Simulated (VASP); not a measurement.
Wanted: the native input for a VASP 6.6.1 run.

```
Task                   : single point
Functional             : PBE
Potentials or basis    : VASP PAW PBE potentials, release 64 (Ge_d, Sb, Se)
Cutoff                 : 500 eV
k mesh                 : 4 × 4 × 4
Occupations            : gaussian, width 0.15 eV
Spin                   : no spin polarisation
Dipole correction      : no
Further INCAR settings : ALGO = Normal; EDIFF = 1e-06; NBANDS = 30
```

The structure of Ge2Sb2Se lies in POSCAR:

```
Ge2Sb2Se
1.0
   -2.1268937555      6.0580037685      2.9688736342
    2.1268937555     -6.0580037685      2.9688736342
    2.1268937555      6.0580037685     -2.9688736342
Ge Sb Se
2 2 1
Direct
    0.6753012832      0.0136752852      0.6616259981
    0.3520492871      0.0136752852      0.3383740019
    0.0900213481      0.2315443933      0.8584769548
    0.3730674385      0.2315443933      0.1415230452
    0.7595606430      0.2595606430      0.5000000000
```

This cell differs from its parent crystal: atoms taken out.

The input as run:

INCAR

```
SYSTEM = Ge2Sb2Se
  ALGO = Normal
  EDIFF = 1E-6
  ENCUT = 500
  GGA = PE
  GGA_COMPAT = .False.
  ISIF = 2
  ISMEAR = 0
  LASPH = .True.
  LCHARG = .True.
  LELF = .True.
  LREAL = .False.
  LVHAR = .True.
  LWAVE = .False.
  NBANDS = 30
  NELM = 120
  PREC = Accurate
  SIGMA = 0.15
```

KPOINTS

```
k-points
0
Gamma
  4 4 4
  0 0 0
```

Potentials or basis: VASP PAW PBE potentials, release 64 (Ge_d, Sb, Se).

Command:

```console
$ cat potpaw_PBE.64/Ge_d/POTCAR potpaw_PBE.64/Sb/POTCAR potpaw_PBE.64/Se/POTCAR > POTCAR
$ mpirun -np 1 vasp_std > vasp.out
```

Results of the run:

```yaml
Pressure: 0.1 GPa
Largest_force: 0.047 eV/Å
Band_gap_on_the_k_mesh: zero (bands 22 and 23 overlap by 0.19 eV)
```

Caveat: the k points lie up to 0.39 Å⁻¹ apart; the cell differs from its parent crystal (atoms taken out); semilocal functionals underestimate gaps, and a narrow one can read as zero; spin-orbit coupling is left out, which moves the levels of the heavy elements.

Run time: 4.1 min on 1 thread of Intel Xeon 8481C, on a shared host, peak memory 0.43 GiB.
